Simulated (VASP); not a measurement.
# TiCo2 (I4_1/amd) in VASP: single point with PBEsol

Aim: the single point of TiCo2 with PBEsol.

Program: VASP 6.6.1. These are calculated values, not measurements. Logs are shortened: lines on timing, memory, paths and dates and some standing lists are left out, and cuts for length are marked.

### Step 1. The cell of the first run

It takes space group I4_1/amd (No. 141, tetragonal). Conventional cell: a = 4.633 Å, b = 4.633 Å, c = 6.815 Å, α = 90.00°, β = 90.00°, γ = 90.00°. Ti (site symmetry -4m2) has 12 Co at 2.73 to 2.81 Å and 4 Ti at 2.88 Å within 3.6 Å. Within 3.1 Å of Co (site symmetry 2/m) lie 6 Co at 2.32 to 2.36 Å and 6 Ti at 2.73 to 2.81 Å.

### Step 2. Single point, PBEsol (strain +0.000 along x and y, +0.040 along z)

File INCAR:

```
SYSTEM = TiCo2
PREC = Accurate
ENCUT = 520
EDIFF = 1E-6
ISMEAR = 0
SIGMA = 0.15
LREAL = .False.
LASPH = .True.
NELM = 60
ALGO = Fast
ISIF = 2
LWAVE = .False.
LCHARG = .False.
GGA = PS
NBANDS = 39
```

File KPOINTS:

```
regular mesh
0
Gamma
  12 12 12
  0 0 0
```

File POSCAR:

```
TiCo2
1.0
    0.0000000000      3.2763183196      3.4073710524
    3.2763183196      0.0000000000      3.4073710524
    3.2763183196      3.2763183196      0.0000000000
Ti Co
2 4
Direct
    0.5000000000      0.5000000000      0.5000000000
    0.7500000000      0.7500000000      0.7500000000
    0.1250000000      0.1250000000      0.1250000000
    0.6250000000      0.1250000000      0.1250000000
    0.1250000000      0.1250000000      0.6250000000
    0.1250000000      0.6250000000      0.1250000000
```

Potentials or basis: VASP PAW PBE potentials, release 64 (Ti_sv, Co).

Run with:

```sh
$ cat potpaw_PBE.64/Ti_sv/POTCAR potpaw_PBE.64/Co/POTCAR > POTCAR
$ mpirun -np 1 vasp_std > vasp.out
```

OUTCAR:

```text
SYSTEM = TiCo2
   PREC = Accurate
   ENCUT = 520
   EDIFF = 1E-6
   ISMEAR = 0
   LREAL = .False.
   LASPH = .True.
   NELM = 60
   ISIF = 2
   GGA = PS

 ion  position               nearest neighbor table
   1  0.500  0.500  0.500-   3 2.73   3 2.73   4 2.73   6 2.73   5 2.73   5 2.73   4 2.73   6 2.73
                             6 2.81   3 2.81   5 2.81   4 2.81   2 2.88   2 2.88   2 2.88   2 2.88
   2  0.750  0.750  0.750-   4 2.73   6 2.73   3 2.73   3 2.73   4 2.73   5 2.73   6 2.73   5 2.73
                             3 2.81   5 2.81   4 2.81   6 2.81   1 2.88   1 2.88   1 2.88   1 2.88
   3  0.125  0.125  0.125-   5 2.32   5 2.32   6 2.36   4 2.36   6 2.36   4 2.36   1 2.73   2 2.73
                             1 2.73   2 2.73   1 2.81   2 2.81
   4  0.625  0.125  0.125-   6 2.32   6 2.32   3 2.36   3 2.36   5 2.36   5 2.36   1 2.73   2 2.73
                             2 2.73   1 2.73   2 2.81   1 2.81
   5  0.125  0.125  0.625-   3 2.32   3 2.32   4 2.36   6 2.36   6 2.36   4 2.36   1 2.73   2 2.73
                             1 2.73   2 2.73   1 2.81   2 2.81
   6  0.125  0.625  0.125-   4 2.32   4 2.32   3 2.36   3 2.36   5 2.36   5 2.36   1 2.73   2 2.73
                             2 2.73   1 2.73   1 2.81   2 2.81

  LATTYP: Found a body centered tetragonal cell.
 ALAT       =     4.6334138022
 C/A-ratio  =     1.4707821049

  Lattice vectors:

 A1 = (  -3.2763183196,   0.0000000000,   3.4073710524)
 A2 = (   3.2763183196,   0.0000000000,   3.4073710524)
 A3 = (   0.0000000000,   3.2763183196,  -3.4073710524)

Analysis of symmetry for initial positions (statically):
=====================================================================
 Subroutine PRICEL returns:
 Original cell was already a primitive cell.

 Routine SETGRP: Setting up the symmetry group for a
 body centered tetragonal supercell.

 Subroutine GETGRP returns: Found 16 space group operations
 (whereof  8 operations were pure point group operations)
 out of a pool of 16 trial point group operations.

The static configuration has the point symmetry D_2d.
 The point group associated with its full space group is D_4h.

Analysis of symmetry for dynamics (positions and initial velocities):
=====================================================================
 Subroutine PRICEL returns:
 Original cell was already a primitive cell.

 Routine SETGRP: Setting up the symmetry group for a
 body centered tetragonal supercell.

 Subroutine GETGRP returns: Found 16 space group operations
 (whereof  8 operations were pure point group operations)
 out of a pool of 16 trial point group operations.

The dynamic configuration has the point symmetry D_2d.
 The point group associated with its full space group is D_4h.

 Subroutine INISYM returns: Found 16 space group operations
 (whereof  8 operations are pure point group operations),
 and found     1 'primitive' translations

----------------------------------------------------------------------------------------

                                     Primitive cell

  volume of cell :      73.1512

  direct lattice vectors                    reciprocal lattice vectors
     0.000000000  3.276318320  3.407371052    -0.152610324  0.152610324  0.146740696
     3.276318320  0.000000000  3.407371052     0.152610324 -0.152610324  0.146740696
     3.276318320  3.276318320  0.000000000     0.152610324  0.152610324 -0.146740696

  length of vectors
     4.726990503  4.726990503  4.633413802     0.260984011  0.260984011  0.260984011

  position of ions in fractional coordinates (direct lattice)
     0.500000000  0.500000000  0.500000000
     0.750000000  0.750000000  0.750000000
     0.125000000  0.125000000  0.125000000
     0.625000000  0.125000000  0.125000000
     0.125000000  0.125000000  0.625000000
     0.125000000  0.625000000  0.125000000

  ion indices of the primitive-cell ions
   primitive index   ion index
                 1           1
                 2           2
                 3           3
                 4           4
                 5           5
                 6           6

----------------------------------------------------------------------------------------

 KPOINTS: regular mesh

Automatic generation of k-mesh.
 Grid dimensions read from file:
 generate k-points for:   12   12   12

 Generating k-lattice:

  Cartesian coordinates                     Fractional coordinates (reciprocal lattice)
    -0.012717527  0.012717527  0.012228391     0.083333333  0.000000000  0.000000000
     0.012717527 -0.012717527  0.012228391     0.000000000  0.083333333  0.000000000
     0.012717527  0.012717527 -0.012228391    -0.000000000 -0.000000000  0.083333333

  Length of vectors
     0.021748668  0.021748668  0.021748668

  Shift w.r.t. Gamma in fractional coordinates (k-lattice)
     0.000000000  0.000000000  0.000000000

 Subroutine IBZKPT returns following result:
 ===========================================

 Found    163 irreducible k-points:

 Following reciprocal coordinates:
            Coordinates               Weight
  0.000000  0.000000  0.000000      1.000000
  0.083333  0.000000  0.000000      8.000000
  0.166667  0.000000  0.000000      8.000000
  0.250000  0.000000  0.000000      8.000000
  0.333333  0.000000  0.000000      8.000000
  0.416667  0.000000  0.000000      8.000000
[... 16 lines left out ...]
  0.500000  0.166667  0.000000      8.000000
 -0.416667  0.166667  0.000000      8.000000
 [... further k-points ...]
   k-points           NKPTS =    163   k-points in BZ     NKDIM =    163   number of bands    NBANDS=     39
   number of dos      NEDOS =    301   number of ions     NIONS =      6
   total plane-waves  NPLWV =  46656
   dimension x,y,z NGX =    36 NGY =   36 NGZ =   36
   dimension x,y,z NGXF=    72 NGYF=   72 NGZF=   72
   ions per type =               2   4
   NGX,Y,Z   is equivalent  to a cutoff of  12.66, 12.66, 12.92 a.u.
   NGXF,Y,Z  is equivalent  to a cutoff of  25.32, 25.32, 25.83 a.u.
 SYSTEM =  TiCo2
   PREC   = accura    normal or accurate (medium, high low for compatibility)
   ISTART =      0    job   : 0-new  1-cont  2-samecut
   ICHARG =      2    charge: 1-file 2-atom 10-const
   ISPIN  =      1    spin polarized calculation?
   LNONCOLLINEAR =      F non collinear calculations
   LSORBIT =      F    spin-orbit coupling
   LASPH  =      T    aspherical Exc in radial PAW
   ENCUT  =  520.0 eV  38.22 Ry    6.18 a.u.   8.79  8.79  8.62*2*pi/ulx,y,z
   NELM   =     60;   NELMIN=  2; NELMDL= -5     # of ELM steps
   EDIFF  = 0.1E-05   stopping-criterion for ELM
   LREAL  =      F    real-space projection
   EDIFFG = 0.1E-04   stopping-criterion for IOM
   NSW    =      0    number of steps for IOM
   IBRION =     -1    ionic relax: 0-MD 1-quasi-New 2-CG
   NFREE  =      0    steps in history (QN), initial steepest desc. (CG)
   ISIF   =      2    stress and relaxation
   ISYM   =      2    0-nonsym 1-usesym 2-fastsym
   POTIM  = 0.5000    time-step for ionic-motion
   TEBEG  =    0.0;   TEEND  =   0.0 temperature during run
   PSTRESS=    0.0 pullay stress
   NELECT =      60.0000    total number of electrons
   NUPDOWN=      -1.0000    fix difference up-down
   EMIN   =  10.00;   EMAX   =-10.00  energy-range for DOS
   EFERMI =   0.00;   METHOD = LEGACY
   ISMEAR =     0;   SIGMA  =   0.15  broadening in eV -4-tet -1-fermi 0-gaus
   EFERMI_NEDOS =   21; number of points for ismear=-14 and -15
   IALGO  =     68    algorithm
   IMIX   =      4    mixing-type and parameters
     AMIX     =   0.40;   BMIX     =  1.00
     AMIX_MAG =   1.60;   BMIX_MAG =  1.00
  volume/ion in A,a.u.               =      12.19        82.27
  Fermi-wavevector in a.u.,A,eV,Ry     =   1.532444  2.895900 31.951727  2.348386
  Thomas-Fermi vector in A             =   2.639649
   LORBIT       =      0    0 simple, 1 ext, 2 COOP (PROOUT), +10 PAW based schemes
   GGA     = PS    functional components
   LHFCALC =     F    Hartree Fock is set to
   AEXX    =    0.0000 exact exchange contribution
   IVDW    =     0    specifies the selected vdW correction
   LEPSILON=     F    determine dielectric tensor
   LRPA    =     F    only Hartree local field effects (RPA)
 non-spin polarized calculation
 RMM-DIIS sequential band-by-band and
 Gauss-broadening in eV      SIGMA  =   0.15
  energy-cutoff  :      520.00
  volume of cell :       73.15
 maximum number of plane-waves:      1995
   NGX = 17   NGY = 17   NGZ = 17

 number of electron      59.9999978 magnetization

 Free energy of the ion-electron system (eV)
  ---------------------------------------------------
  ext. energy  EPLUGINS =         0.00000000
  ---------------------------------------------------
  free energy    TOTEN  =       -49.64701168 eV

  energy without entropy =      -49.54770523  energy(sigma->0) =      -49.59735846

 E-fermi :  10.0631     XC(G=0): -13.1030

 val. band max:       10.0614252155   @ k =  -0.3333   0.1667   0.3333
 cond. band min:      10.0649563119   @ k =  -0.3333   0.3333   0.0833
 fundamental gap:      0.0035310963
 Fermi energy:        10.0631321949

 k-point     1 :       0.0000    0.0000    0.0000
  band No.  band energies     occupation
      1     -46.8502      2.00000
      2     -46.7570      2.00000
      3     -23.2665      2.00000
      4     -23.2409      2.00000
      5     -23.2409      2.00000
      6     -23.0492      2.00000
[... 31 lines left out ...]
     38      11.4617      0.00000
     39      12.6323      0.00000

 k-point     2 :       0.0833    0.0000    0.0000
  band No.  band energies     occupation
      1     -46.8490      2.00000
      2     -46.7582      2.00000
      3     -23.2670      2.00000
      4     -23.2424      2.00000
      5     -23.2414      2.00000
      6     -23.0488      2.00000
[... 913 lines left out ...]
     38      11.8884      0.00000
     39      12.5287      0.00000

 k-point    24 :      -0.4167    0.1667    0.0000
  band No.  band energies     occupation
      1     -46.8228      2.00000
      2     -46.7841      2.00000
      3     -23.2936      2.00000
      4     -23.2654      2.00000
      5     -23.2228      2.00000
      6     -23.0820      2.00000
[... 31 lines left out ...]
     38      11.7734      0.00000
     39      12.3698      0.00000

 [... further k-points ...]

------------------------ aborting loop because EDIFF is reached ----------------------------------------

  FORCE on cell =-STRESS in cart. coord.  units (eV):
  Direction    XX          YY          ZZ          XY          YZ          ZX
  --------------------------------------------------------------------------------------
  -------------------------------------------------------------------------------------
  Total       -2.9130440     -2.9130440     -5.9297987      0.0000000      0.0000000     -0.0000000
  in kB      -63.8022546    -63.8022546   -129.8760076      0.0000000      0.0000000     -0.0000000
  external PRESSURE =     -85.8268390 kB  Pullay stress =       0.0000000 kB

 VOLUME and BASIS-vectors are now :
 -----------------------------------------------------------------------------
  energy-cutoff  :      520.00
  volume of cell :       73.15
      direct lattice vectors                 reciprocal lattice vectors
     0.000000000  3.276318320  3.407371052    -0.152610324  0.152610324  0.146740696
     3.276318320  0.000000000  3.407371052     0.152610324 -0.152610324  0.146740696
     3.276318320  3.276318320  0.000000000     0.152610324  0.152610324 -0.146740696

 POSITION                                       TOTAL-FORCE (eV/Angst)
 -----------------------------------------------------------------------------------
      3.27632      3.27632      3.40737         0.000000      0.000000     -0.000000
      4.91448      4.91448      5.11106         0.000000      0.000000      0.000000
      0.81908      0.81908      0.85184        -0.000000     -0.000000      0.000000
      0.81908      2.45724      2.55553        -0.000000     -0.000000      0.000000
      2.45724      2.45724      0.85184        -0.000000     -0.000000      0.000000
      2.45724      0.81908      2.55553        -0.000000     -0.000000      0.000000
 -----------------------------------------------------------------------------------
    total drift:                                0.000000      0.000000      0.000000

  FREE ENERGIE OF THE ION-ELECTRON SYSTEM (eV)
  ---------------------------------------------------
  free  energy   TOTEN  =       -49.6470116798 eV

  energy  without entropy=      -49.5477052342  energy(sigma->0) =      -49.59735846
```

Run time: 11 min. Hardware: 1 thread of Intel Xeon 6975P-C (Granite Rapids), shared host; peak memory 0.49 GiB.

Results:

| Property | Result |
| --- | --- |
| Free energy | -49.6470 eV |
| Pressure | -8.6 GPa |
| Band gap on the k mesh | zero (bands 30 and 31 overlap by 0.72 eV) |

Levels at points of the mesh, in eV from the Fermi level:
| k point | band 26 | band 27 | band 28 | band 29 | band 30 | band 31 | band 32 | band 33 | band 34 | band 35 |
| --- | --- | --- | --- | --- | --- | --- | --- | --- | --- | --- |
| (0.00, 0.00, 0.00) | -0.67 | -0.64 | -0.57 | -0.53 | -0.53 | -0.47 | 0.74 | 0.82 | 0.82 | 1.00 |
| (0.50, 0.00, 0.00) | -0.62 | -0.56 | -0.40 | -0.31 | 0.12 | 0.16 | 0.55 | 0.55 | 0.80 | 0.91 |
| (0.50, 0.50, 0.00) | -1.76 | -0.46 | -0.46 | -0.43 | -0.43 | -0.05 | -0.05 | 0.83 | 0.83 | 1.58 |
| (0.50, 0.00, 0.50) | -1.71 | -0.59 | -0.59 | -0.55 | -0.55 | 0.00 | 0.00 | 0.91 | 0.91 | 1.57 |

Caveat: the cell differs from its parent crystal (strain +0.000 along x and y, +0.040 along z); the stress differs along the axes, from -13 to -6 GPa; the PAW data sets were made with another functional, which shifts forces and pressure a little; the run has no spin polarisation. Spin polarisation is off, so any magnetic state and its effect on volume and gap are missing.
